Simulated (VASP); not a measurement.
## Al2O3: relaxation of shape and atoms at fixed volume with LDA

Al2O3:

```
Al O
1.0
     1.46518    0.84592    5.58925
    -1.46518    0.84592    5.58925
     0.00000   -1.69184    5.58925
Al O
2 3
Direct
  0.80705 0.80705 0.80705
  0.30661 0.30661 0.30661
  0.97183 0.97183 0.97183
  0.41782 0.41782 0.41782
  0.19370 0.19370 0.19370
```

```
Program                : VASP 6.6.1
Task                   : relaxation of shape and atoms at fixed volume
Functional             : LDA
Potentials or basis    : VASP PAW LDA potentials, release 64 (Al, O)
Cutoff                 : 600 eV
k mesh                 : 12 × 12 × 12
Occupations            : gaussian, width 0.02 eV
Spin                   : no spin polarisation
Dipole correction      : no
Further INCAR settings : ALGO = Normal; EDIFF = 1e-07; IBRION = 2; EDIFFG = -0.01; NSW = 50; ISIF = 4
```

```yaml
Energy_gained_by_relaxing: 0.2 meV/atom
Ionic_steps: 5
Pressure_after_relaxing: 17.4 GPa
Largest_force_after_relaxing: 0.007 eV/Å
Band_gap_on_the_k_mesh: 4.89 eV
```

Forces in eV/Å, atoms in the order of the input:
```
Al   0.000  0.000 -0.007
Al   0.000  0.000  0.000
O    0.000  0.000  0.001
O    0.000  0.000  0.004
O    0.000  0.000  0.001
```

Step by step:
```tsv
step	energy change (eV)	largest force (eV/Å)	pressure (GPa)	volume (Å³)
1	0.0000	0.0800	17.54	41.56
2	-0.0007	0.0904	17.35	41.56
3	-0.0008	0.0389	17.40	41.56
4	-0.0009	0.0114	17.39	41.56
5	-0.0009	0.0074	17.39	41.56
```

Final structure:
```
CELL_PARAMETERS angstrom
1.46740 0.84721 5.57229
-1.46740 0.84721 5.57229
0.00000 -1.69441 5.57229
ATOMIC_POSITIONS crystal
Al 0.80705 0.80705 0.80705
Al 0.30651 0.30651 0.30651
O 0.97184 0.97184 0.97184
O 0.41781 0.41781 0.41781
O 0.19379 0.19379 0.19379
```

Levels at points of the mesh, in eV from the valence-band top:
```csv
k point,band 9,band 10,band 11,band 12,band 13,band 14,band 15,band 16
"(0.00, 0.00, 0.00)",-2.26,-1.22,-1.22,0.00,4.89,7.88,8.34,12.76
"(0.50, 0.00, 0.00)",-3.28,-2.67,-1.33,-0.93,7.01,8.22,10.10,12.00
"(0.50, 0.50, 0.00)",-2.84,-2.64,-1.72,-1.30,6.73,8.37,9.57,12.37
"(0.50, 0.50, 0.50)",-2.16,-1.79,-1.30,-1.30,6.21,7.11,7.81,12.66
```

Run time: 25 min on 1 thread of AMD EPYC 9755 128-Core Processor (shared host), peak memory 0.31 GiB.

A k mesh can miss the band edges.
